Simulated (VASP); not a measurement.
# Cr (P6_3/mmc) in VASP: single point with PBE

Aim: the single point of Cr with PBE.

All numbers are computed with VASP 6.6.1; they aren't measurements. Logs are shortened: lines on timing, memory, paths and dates and some standing lists are left out, and cuts for length are marked.

**1. The cell of the first run**

Symmetry: P6_3/mmc, No. 194, hexagonal system. The conventional cell has a = 2.664 Å, b = 2.664 Å, c = 4.296 Å, α = 90.00°, β = 90.00°, γ = 120.00°. Within 3.5 Å of Cr (site symmetry -6m2) lie 12 Cr at 2.64 to 2.66 Å.

This isn't the form of Cr at room conditions, which is bcc.

**2. Single point, PBE, collinear spin, ferromagnetic start (Ti replaced by Cr, lengths x 0.921, strained)**

File INCAR:

```
PREC = Accurate ; ENCUT = 520
EDIFF = 1E-6 ; ISMEAR = 0
SIGMA = 0.1 ; LREAL = F
LASPH = T ; NELM = 150
ALGO = Normal ; ISIF = 2
LWAVE = F ; LCHARG = F
ISPIN = 2 ; MAGMOM = 0.61 0.61
LORBIT = 11 ; LMAXMIX = 4
GGA = PE ; NBANDS = 23
```

File KPOINTS:

```
Automatic mesh
0
Gamma
  18 18 10
```

File POSCAR:

```
Cr
1.0
    2.6636307637      0.0000000000      0.0000000000
   -1.3318153819      2.3067719077      0.0000000000
    0.0000000000      0.0000000000      4.2958674800
Cr
2
Direct
    0.3333333333      0.6666666667      0.2500000000
    0.6666666667      0.3333333333      0.7500000000
```

Potentials or basis: VASP PAW PBE potentials, release 64 (Cr_pv).

Run with:

```console
> cat potpaw_PBE.64/Cr_pv/POTCAR > POTCAR
> mpirun -np 1 vasp_std > vasp.out
```

OUTCAR:

```text
PREC = Accurate
   ENCUT = 520
   EDIFF = 1E-6
   ISMEAR = 0
   LREAL = F
   LASPH = T
   NELM = 150
   ISIF = 2
   ISPIN = 2
   LORBIT = 11
   GGA = PE

 ion  position               nearest neighbor table
   1  0.333  0.667  0.250-   2 2.64   2 2.64   2 2.64   2 2.64   2 2.64   2 2.64
   2  0.667  0.333  0.750-   1 2.64   1 2.64   1 2.64   1 2.64   1 2.64   1 2.64

  LATTYP: Found a hexagonal cell.
 ALAT       =     2.6636307637
 C/A-ratio  =     1.6127864036

  Lattice vectors:

 A1 = (   2.6636307637,   0.0000000000,   0.0000000000)
 A2 = (  -1.3318153819,   2.3067719077,   0.0000000000)
 A3 = (   0.0000000000,   0.0000000000,   4.2958674800)

Analysis of symmetry for initial positions (statically):
=====================================================================
 Subroutine PRICEL returns:
 Original cell was already a primitive cell.

 Routine SETGRP: Setting up the symmetry group for a
 hexagonal supercell.

 Subroutine GETGRP returns: Found 24 space group operations
 (whereof 12 operations were pure point group operations)
 out of a pool of 24 trial point group operations.

The static configuration has the point symmetry D_3d.
 The point group associated with its full space group is D_6h.

Analysis of symmetry for dynamics (positions and initial velocities):
=====================================================================
 Subroutine PRICEL returns:
 Original cell was already a primitive cell.

 Routine SETGRP: Setting up the symmetry group for a
 hexagonal supercell.

 Subroutine GETGRP returns: Found 24 space group operations
 (whereof 12 operations were pure point group operations)
 out of a pool of 24 trial point group operations.

The dynamic configuration has the point symmetry D_3d.
 The point group associated with its full space group is D_6h.

Analysis of structural, dynamic, and magnetic symmetry:
=====================================================================
 Subroutine PRICEL returns:
 Original cell was already a primitive cell.

 Routine SETGRP: Setting up the symmetry group for a
 hexagonal supercell.

 Subroutine GETGRP returns: Found 24 space group operations
 (whereof 12 operations were pure point group operations)
 out of a pool of 24 trial point group operations.

The overall configuration has the point symmetry D_3d.
 The point group associated with its full space group is D_6h.

 Subroutine INISYM returns: Found 24 space group operations
 (whereof 12 operations are pure point group operations),
[... 116 lines left out ...]
     AMIX_MAG =   1.60;   BMIX_MAG =  1.00
  volume/ion in A,a.u.               =      13.20        89.06
  Fermi-wavevector in a.u.,A,eV,Ry     =   1.585996  2.997098 34.223863  2.515383
  Thomas-Fermi vector in A             =   2.685375
   LORBIT       =     11    0 simple, 1 ext, 2 COOP (PROOUT), +10 PAW based schemes
   GGA     = PE    functional components
   LHFCALC =     F    Hartree Fock is set to
   AEXX    =    0.0000 exact exchange contribution
   IVDW    =     0    specifies the selected vdW correction
   LEPSILON=     F    determine dielectric tensor
   LRPA    =     F    only Hartree local field effects (RPA)
 spin polarized calculation
 Gauss-broadening in eV      SIGMA  =   0.10
  energy-cutoff  :      520.00
  volume of cell :       26.40
 maximum number of plane-waves:       738
 NGX is ok and might be reduce to    20

 number of electron      23.9999992 magnetization       1.2485656

 Free energy of the ion-electron system (eV)
  ---------------------------------------------------
  ext. energy  EPLUGINS =         0.00000000
  ---------------------------------------------------
  free energy    TOTEN  =       -17.95191183 eV

  energy without entropy =      -17.93045127  energy(sigma->0) =      -17.94118155

 E-fermi :   9.0366     XC(G=0): -12.8941

 val. band max:        9.0352770685   @ k =   0.2778   0.2222   0.4000
 cond. band min:       9.0391929348   @ k =   0.2222   0.1111   0.1000
 fundamental gap:      0.0039158663
 Fermi energy:         9.0366195312

 spin component 1

 k-point     1 :       0.0000    0.0000    0.0000
  band No.  band energies     occupation
      1     -34.3326      1.00000
      2     -33.8857      1.00000
      3     -33.8857      1.00000
      4     -33.8016      1.00000
      5     -33.8016      1.00000
      6     -33.7213      1.00000
[... 613 lines left out ...]
     22      19.4669      0.00000
     23      21.1115      0.00000

 [... further k-points ...]

 spin component 2

 k-point     1 :       0.0000    0.0000    0.0000
  band No.  band energies     occupation
      1     -33.7856      1.00000
      2     -33.2933      1.00000
      3     -33.2933      1.00000
      4     -33.2085      1.00000
      5     -33.2085      1.00000
      6     -33.1662      1.00000
[... 613 lines left out ...]
     22      19.8268      0.00000
     23      21.4185      0.00000

 [... further k-points ...]

------------------------ aborting loop because EDIFF is reached ----------------------------------------

  FORCE on cell =-STRESS in cart. coord.  units (eV):
  Direction    XX          YY          ZZ          XY          YZ          ZX
  --------------------------------------------------------------------------------------
  -------------------------------------------------------------------------------------
  Total       -3.5066808     -3.5066808     -2.2103926      0.0000000      0.0000000      0.0000000
  in kB     -212.8517726   -212.8517726   -134.1684621      0.0000000      0.0000000      0.0000000
  external PRESSURE =    -186.6240024 kB  Pullay stress =       0.0000000 kB

 VOLUME and BASIS-vectors are now :
 -----------------------------------------------------------------------------
  energy-cutoff  :      520.00
  volume of cell :       26.40
      direct lattice vectors                 reciprocal lattice vectors
     2.663630764  0.000000000  0.000000000     0.375427410  0.216753116  0.000000000
    -1.331815382  2.306771908  0.000000000     0.000000000  0.433506233  0.000000000
     0.000000000  0.000000000  4.295867480     0.000000000  0.000000000  0.232781855

 POSITION                                       TOTAL-FORCE (eV/Angst)
 -----------------------------------------------------------------------------------
     -0.00000      1.53785      1.07397        -0.000000     -0.000000      0.000000
      1.33182      0.76892      3.22190         0.000000      0.000000      0.000000
 -----------------------------------------------------------------------------------
    total drift:                               -0.000000      0.000000     -0.000000

  FREE ENERGIE OF THE ION-ELECTRON SYSTEM (eV)
  ---------------------------------------------------
  free  energy   TOTEN  =       -17.9519118285 eV

  energy  without entropy=      -17.9304512671  energy(sigma->0) =      -17.94118155

 total charge

# of ion       s       p       d       tot
------------------------------------------
    1        0.403   6.307   4.108  10.819
    2        0.403   6.307   4.108  10.819
--------------------------------------------------
tot          0.806  12.615   8.217  21.638

 magnetization (x)

# of ion       s       p       d       tot
------------------------------------------
    1        0.002   0.019   0.561   0.582
    2        0.002   0.019   0.561   0.582
--------------------------------------------------
tot          0.004   0.038   1.122   1.164
```

stdout:

```text
POSCAR found type information on POSCAR Cr
 POSCAR found :  1 types and       2 ions
 scaLAPACK will be used
 LDA part: xc-table for (Slater+PW92), standard interpolation
 POSCAR, INCAR and KPOINTS ok, starting setup
 FFT: planning ... GRIDC
 FFT: planning ... GRID_SOFT
 FFT: planning ... GRID
 WAVECAR not read
 entering main loop
```

Wall time 6 min (1 thread of Intel Xeon 8259CL, shared host); peak memory 0.29 GiB.

What came out:

| Quantity | Value |
| --- | --- |
| Free energy | -17.9519 eV |
| Pressure | -18.7 GPa |
| Net moment | 1.25 μB per cell |
| Site moments | Cr +0.58 μB |
| Valence electrons inside the program's atomic spheres | Cr 10.82 |

Stress tensor (GPa, compression positive):
```
-21.29   0.00   0.00
  0.00 -21.29   0.00
  0.00   0.00 -13.42
```

Caveat: the cell differs from its parent crystal (Ti replaced by Cr, lengths x 0.921, strained); the stress differs along the axes, from -21 to -13 GPa; an empty level that is flat over the whole mesh can mark a ghost state of the potentials, or a narrow d or f band.
